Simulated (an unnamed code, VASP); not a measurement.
# Two plane-wave programs on GeCl3

File INCAR:

```
  ALGO = Fast
  EDIFF = 1E-6
  EDIFFG = -0.04
  ENCUT = 600
  GGA = PE
  IBRION = 2
  ISIF = 3
  ISMEAR = 0
  LASPH = True
  LCHARG = False
  LREAL = False
  LWAVE = False
  NELM = 80
  NSW = 90
  PREC = Accurate
  SIGMA = 0.1
```

Contents of KPOINTS:

```
k-points
0
Gamma
  4 4 4
```

File POSCAR:

```
GeCl3
1.0
    5.0401473900      0.0000000000      0.0000000000
    0.0000000000      5.0401473900      0.0000000000
    0.0000000000      0.0000000000      4.8289966900
Ge Cl
1 3
Direct
    0.5000000000      0.5000000000      0.0000000000
    0.0000000000      0.5000000000      0.0000000000
    0.5000000000      0.0000000000      0.0000000000
    0.0000000000      0.0000000000      0.0000000000
```

Input for the unnamed code:

```yaml
crystal:
  lattice:
    - [5.04014739, 0.0, 0.0]
    - [0.0, 5.04014739, 0.0]
    - [0.0, 0.0, 4.82899669]
  atoms:
    - { symbol: Ge, position: [0.5, 0.5, 0.0] }
    - { symbol: Cl, position: [0.0, 0.5, 0.0] }
    - { symbol: Cl, position: [0.5, 0.0, 0.0] }
    - { symbol: Cl, position: [0.0, 0.0, 0.0] }
basis:
  ecutwfc: 420
kpoints:
  mp_grid: { grid: [4, 4, 4] }
hamiltonian:
  xc: pbe
scf:
  occupations: { method: gaussian, width: 0.1 }
  lower_state_search: "off"
output:
  forces: true
  stress: true
  eigenvalues: true
relax:
  adjacent_minimum: "off"
  f_tol: 0.04
  max_steps: 70
  cell: { stress_tol: 0.4 }
```

Alike in both runs: task relaxation of cell and atoms; functional PBE; k mesh 4 × 4 × 4; occupations gaussian, width 0.1 eV; no spin polarisation.

|  | VASP | unnamed code |
| --- | --- | --- |
| version | VASP 6.6.1 | unnamed code |
| potentials or method | VASP PAW PBE potentials, release 64 (Ge_d, Cl), cutoff 600 eV | scalar-relativistic, plane waves, PAW |
| valence electrons in the cell | 35 | 35 |

|  | VASP | unnamed code | unnamed code less VASP |
| --- | --- | --- | --- |
| gap on the k mesh at the Fermi level, each at its own relaxed structure (eV) | none | none | - |
| relaxed volume (Å³/atom) | 35.72 | 25.97 | -9.750 |
| relaxed length of the cell vector where the two differ most in proportion (Å) | 4.820 | 3.508 | -1.3119 |

A gap of «none» marks a metal or a gap that the smearing closes. One of these differences is far larger than is usual between the two programs; its cause wasn't traced.

Noted on VASP's run: the volume moved by over 15 %.

How long it took:

|  | unnamed code | VASP |
| --- | --- | --- |
| wall time | 38 s | not given |
| run on | 1 thread | 1 core |
| processor | Arm Neoverse V2 | virtual AMD Turin |
| launch command | `dft run input.yaml --threads 1 --pin off --max-ram 2560MiB --backend cpu --events-out ev --progress --plain --runs-dir out` | `mpirun -np 1 vasp_std > vasp.out` |

Each time is that of a single run on a shared host, so it is rough. The unnamed code's time covers its whole relaxation, of 13 steps. The unnamed code was a development build. These times show the scale of the cost.
